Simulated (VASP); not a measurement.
Wanted: the native input for a VASP 6.6.1 run.

```
Task                   : single point
Functional             : r2SCAN
Potentials or basis    : VASP PAW PBE potentials, release 64 (Al, Cu)
Cutoff                 : 520 eV
k mesh                 : 12 × 12 × 10
Occupations            : gaussian, width 0.15 eV
Spin                   : no spin polarisation
Dipole correction      : no
Further INCAR settings : ALGO = Normal; EDIFF = 1e-06; NBANDS = 24
```

Al3Cu2:

```
Al Cu
1.0
     3.77367    0.00000    0.00000
    -1.88683    3.26809    0.00000
     0.00000    0.00000    4.79027
Al Cu
3 2
Cartesian
  0.0000 0.0000 0.0000
  0.0000 2.1787 1.6774
  1.8868 1.0894 3.1128
  0.0000 2.1787 4.0246
  1.8868 1.0894 0.7656
```

This cell differs from its parent crystal: strain -0.080 along x and y, -0.040 along z.

The input as run:

POSCAR

```
Al3Cu2
1.0
    3.7736668406      0.0000000000      0.0000000000
   -1.8868334203      3.2680913494      0.0000000000
    0.0000000000      0.0000000000      4.7902669367
Al Cu
3 2
Direct
    0.0000000000      0.0000000000      0.0000000000
    0.3333333333      0.6666666667      0.3501725384
    0.6666666667      0.3333333333      0.6498274616
    0.3333333333      0.6666666667      0.8401683181
    0.6666666667      0.3333333333      0.1598316819
```

INCAR.step1

```
SYSTEM = Al3Cu2
PREC     = Accurate       ! precision mode
ENCUT    = 520            ! plane-wave cutoff, eV
ISMEAR   = 0              ! smearing method
SIGMA    = 0.15           ! smearing width, eV
LREAL    = .FALSE.        ! projectors in reciprocal space
LASPH    = .TRUE.         ! aspherical terms in the spheres
NELM     = 80             ! most SCF steps
NBANDS   = 24             ! bands
GGA      = PE             ! functional
ALGO     = Normal         ! electronic algorithm
EDIFF    = 1E-4           ! SCF threshold, eV
LWAVE    = .TRUE.         ! write WAVECAR
LCHARG   = .FALSE.        ! write CHGCAR
```

INCAR.step2

```
SYSTEM = Al3Cu2
PREC     = Accurate       ! precision mode
ENCUT    = 520            ! plane-wave cutoff, eV
EDIFF    = 1E-6           ! SCF threshold, eV
ISMEAR   = 0              ! smearing method
SIGMA    = 0.15           ! smearing width, eV
LREAL    = .FALSE.        ! projectors in reciprocal space
LASPH    = .TRUE.         ! aspherical terms in the spheres
NELM     = 80             ! most SCF steps
ALGO     = Normal         ! electronic algorithm
ISIF     = 2              ! what is computed and relaxed
LWAVE    = .FALSE.        ! write WAVECAR
LCHARG   = .FALSE.        ! write CHGCAR
METAGGA  = R2SCAN         ! meta-GGA
LMIXTAU  = .TRUE.       
NBANDS   = 24             ! bands
ISTART   = 1
```

KPOINTS

```
regular mesh
0
G
  12 12 10
  0 0 0
```

Potentials or basis: VASP PAW PBE potentials, release 64 (Al, Cu).

The run is started by

```bash
$ cat potpaw_PBE.64/Al/POTCAR potpaw_PBE.64/Cu/POTCAR > POTCAR
$ cp INCAR.step1 INCAR
$ mpirun -np 1 vasp_std > vasp.out
$ cp INCAR.step2 INCAR
$ mpirun -np 1 vasp_std > vasp.out
```

Results of the run:

```
Pressure               : 38.3 GPa
Largest force          : 0.281 eV/Å
Band gap on the k mesh : zero (an odd number of electrons rules out a gap without spin polarisation)
```

Caveat: the cell differs from its parent crystal (strain -0.080 along x and y, -0.040 along z); the stress differs along the axes, from 29 to 43 GPa; the PAW data sets were made with another functional, which shifts forces and pressure a little.

Run time: 7.6 min on 1 thread of AMD EPYC 9R45 96-Core Processor (Zen 5), with other jobs on the host, peak memory 0.29 GiB.
